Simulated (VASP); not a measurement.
A run of VASP 6.6.1 is set up as follows.

Contents of INCAR:

```
SYSTEM = Al6N6O
PREC = Accurate ; ENCUT = 520
EDIFF = 1E-6 ; ISMEAR = 0
SIGMA = 0.05 ; LREAL = .FALSE.
LASPH = .TRUE. ; NELM = 120
ALGO = Normal ; ISIF = 2
LWAVE = .FALSE. ; LCHARG = .FALSE.
GGA = CA ; NELECT = 56.0
NBANDS = 39 ; GGA_COMPAT = .FALSE.
```

KPOINTS

```
regular mesh
0
G
  6 6 4
  0 0 0
```

File POSCAR:

```
Al6N6O
1.0
   -4.6329859423     -2.6748556809      0.0000000000
   -4.6329859423      2.6748556809      0.0000000000
   -3.0886572949      0.0000000000     -4.9430255845
Al N O
6 6 1
Direct
    0.3338353479      0.0005020146      0.9984939562
    0.0005020146      0.6671686813      0.9984939562
    0.6671686813      0.3338353479      0.9984939562
    0.5005020146      0.8338353479      0.4984939562
    0.1671686813      0.5005020146      0.4984939562
    0.8338353479      0.1671686813      0.4984939562
    0.4611646521      0.1278313187      0.6165060438
    0.1278313187      0.7944979854      0.6165060438
    0.7944979854      0.4611646521      0.6165060438
    0.6278313187      0.9611646521      0.1165060438
    0.2944979854      0.6278313187      0.1165060438
    0.9611646521      0.2944979854      0.1165060438
    0.3337775354      0.3338353479      0.9984939562
```

Potentials or basis: VASP PAW LDA potentials, release 64 (Al, N, O).

Launch:

```bash
$ cat potpaw_LDA.64/Al/POTCAR potpaw_LDA.64/N/POTCAR potpaw_LDA.64/O/POTCAR > POTCAR
$ mpirun -np 1 vasp_std > vasp.out
```

(1) Estimate the largest force.

Results:

(1) 9.326 eV/Å.

Caveat: the cell carries a net charge on a neutralising background, which shifts energy and pressure.

Run time: the LDA single point behind this (13 atoms in its input) took 4.8 min of wall time on one MPI rank of virtual AMD Turin. The host was shared with other jobs, which can slow a run.
